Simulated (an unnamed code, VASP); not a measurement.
One calculation of Be3I, two programs

```
Be I
1.0
    -1.73369    1.73369    5.64992
     1.73369   -1.73369    5.64992
     1.73369    1.73369   -5.64992
Be I
3 1
Cartesian
  0.0000 0.0000 5.6499
  1.7337 0.0000 2.8250
  0.0000 1.7337 2.8250
  0.0000 0.0000 0.0000
```

Alike in both runs: task relaxation of cell and atoms; functional PBE; k mesh 18 × 18 × 18; occupations gaussian, width 0.1 eV; no spin polarisation.

```csv
,VASP,unnamed code
version,VASP 6.6.1,unnamed code
potentials or method,"VASP PAW PBE potentials, release 64 (Be, I)","scalar-relativistic, plane waves, PAW"
plane-wave cutoff (eV),600,420
valence electrons in the cell,13,23
```

VASP gave:

```
gap on the k mesh at the Fermi level, each at its own relaxed structure (eV)  : none
relaxed volume (Å³/atom)                                                      : 16.97
relaxed length of the cell vector where the two differ most in proportion (Å) : 6.164
```

Which values does the unnamed code return?

gap on the k mesh at the Fermi level, each at its own relaxed structure (eV): none; relaxed volume (Å³/atom): 17.01; relaxed length of the cell vector where the two differ most in proportion (Å): 6.182.

A gap of «none» marks a metal or a gap that the smearing closes. VASP's potentials hold 13 valence electrons a cell and the unnamed code's 23, so a difference there can come from the potentials and not from the codes.

Spin-orbit coupling is off throughout.

Cost of the runs:

- unnamed code: 68 s of wall time on 1 thread of an Intel Xeon 6975P-C (Granite Rapids), started by `dft run input.yaml --threads 1 --pin off --max-ram 2560MiB --backend cpu --events-out ev --progress --plain --runs-dir out`.

Each run was timed once on a host shared with other jobs, which can slow it. The unnamed code's time covers its whole relaxation, of 4 steps. The unnamed code was a development build. These times show the scale of the cost.
